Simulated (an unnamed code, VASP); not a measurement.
# One calculation of Pd, two programs

The input INCAR:

```
AGGAC = 1.0
AGGAX = 1.0
ALDAC = 0.0
ALDAX = 1.0
ALGO = Normal
EDIFF = 1E-6
ENCUT = 520
GGA = B5
ISIF = 2
ISMEAR = -1
LASPH = True
LCHARG = True
LELF = True
LREAL = False
LVHAR = True
LWAVE = False
NBANDS = 22
NELM = 60
PREC = Accurate
SIGMA = 0.1
```

Contents of KPOINTS:

```
k-points
0
Gamma
  9 9 13
```

Contents of POSCAR:

```
Pd
1.0
    4.7245907004      0.0000000000      0.0000000000
   -2.3622953502      4.0916155690      0.0000000000
    0.0000000000      0.0000000000      2.8047256483
Pd
3
Direct
    0.0000000000      1.0000000000      1.0000000000
    0.3333333333      0.6666666667      0.5000000000
    0.6666666667      0.3333333333      0.5000000000
```

Input for the unnamed code:

```yaml
crystal:
  lattice:
    - [4.7245907004, 0.0, 0.0]
    - [-2.3622953502, 4.091615569, 0.0]
    - [0.0, 0.0, 2.8047256483]
  atoms:
    - { symbol: Pd, position: [0.0, 1.0, 1.0] }
    - { symbol: Pd, position: [0.3333333333, 0.6666666667, 0.5] }
    - { symbol: Pd, position: [0.6666666667, 0.3333333333, 0.5] }
hamiltonian:
  xc: blyp
  pseudopotentials:
    kind: paw
    paw:
      Pd: "pseudopotentials/Pd.paw"
basis:
  ecutwfc: 420
  fft_grid_basis: typed
kpoints:
  mp_grid: { grid: [9, 9, 13], shift: [0, 0, 0] }
magnetization:
  spin_polarized: false
scf:
  occupations: { method: fermi_dirac, width: 0.1 }
  lower_state_search: "off"
output:
  stress: true
```

Alike in both runs: task single point; functional BLYP; k mesh 9 × 9 × 13; occupations fermi-dirac, width 0.1 eV; no spin polarisation.

```csv
,VASP,unnamed code
version,VASP 6.6.1,unnamed code
potentials or method,"VASP PAW PBE potentials, release 64 (Pd)","plane waves (420 eV) with PAW, scalar-relativistic"
plane-wave cutoff (eV),520,420
valence electrons in the cell,30,54
```

The unnamed code gave:

| Item | Value |
| --- | --- |
| pressure (GPa) | -7.7 |

Problem. What did VASP give for the same quantities?

Solution. Pressure (GPa): -7.5.

VASP's potentials were made for PBE, not for BLYP. With one functional, cell and mesh, what is left measures potentials, basis and numerics. VASP's potentials hold 30 valence electrons a cell and the unnamed code's 54, so a difference there can come from the potentials and not from the codes.
